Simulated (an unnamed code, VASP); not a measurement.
# Rh: VASP beside the unnamed code

INCAR

```
ALGO = Fast
EDIFF = 1E-7
ENCUT = 520
GGA = PS
ISIF = 2
ISMEAR = 0
LASPH = T
LCHARG = F
LREAL = F
LWAVE = F
NBANDS = 14
NELM = 100
PREC = Accurate
SIGMA = 0.15
```

File KPOINTS:

```
k-points
0
Gamma
  28 28 28
```

File POSCAR:

```
Rh
1.0
    0.0000000000      1.8427466652      1.9372464942
    1.8427466652      0.0000000000      1.9372464942
    1.8427466652      1.8427466652      0.0000000000
Rh
1
Direct
    0.0000000000      0.0000000000      0.0000000000
```

Input for the unnamed code:

```yaml
crystal:
  lattice:
    - [0.0, 1.8427466652, 1.9372464942]
    - [1.8427466652, 0.0, 1.9372464942]
    - [1.8427466652, 1.8427466652, 0.0]
  atoms:
    - { symbol: Rh, position: [0.0, 0.0, 0.0] }
basis:
  ecutwfc: 420
kpoints:
  mp_grid: { grid: [28, 28, 28] }
hamiltonian:
  xc: pbesol
scf:
  occupations: { method: gaussian, width: 0.15 }
output:
  forces: true
  stress: true
  eigenvalues: true
```

Change from the starting cell: strain -0.025 along x and y, +0.025 along z, atoms carried along.

Alike in both runs: task single point; functional PBEsol; k mesh 28 × 28 × 28; occupations gaussian, width 0.15 eV; no spin polarisation.

```csv
,VASP,unnamed code
version,VASP 6.6.1,unnamed code
potentials or method,"VASP PAW PBE potentials, release 64 (Rh_pv)","scalar-relativistic, plane waves, PAW"
plane-wave cutoff (eV),520,420
valence electrons in the cell,15,17
```

|  | VASP | unnamed code | unnamed code less VASP |
| --- | --- | --- | --- |
| gap on the k mesh at the Fermi level (eV) | none | none | - |
| pressure (GPa) | 8.7 | 8.7 | +0.08 |
| traceless stress, the component that is largest in VASP (GPa) | -9.75 | -9.78 | -0.022 |

VASP's potentials were made for PBE, not for PBEsol. A gap of «none» marks a metal or a gap that the smearing closes. VASP's potentials hold 15 valence electrons a cell and the unnamed code's 17, so a difference there can come from the potentials and not from the codes.

Cost of the runs:

- unnamed code: 6.9 s of wall time on 2 threads of an Arm Neoverse V2, started by `dft run input.yaml --threads 2 --pin off --max-ram 5120MiB --backend cpu --events-out ev --progress --plain --runs-dir out`.

Each run was timed once on a shared host, so it is rough. A time includes anything else that the run computed. The unnamed code was a development build. These times show the scale of the cost.
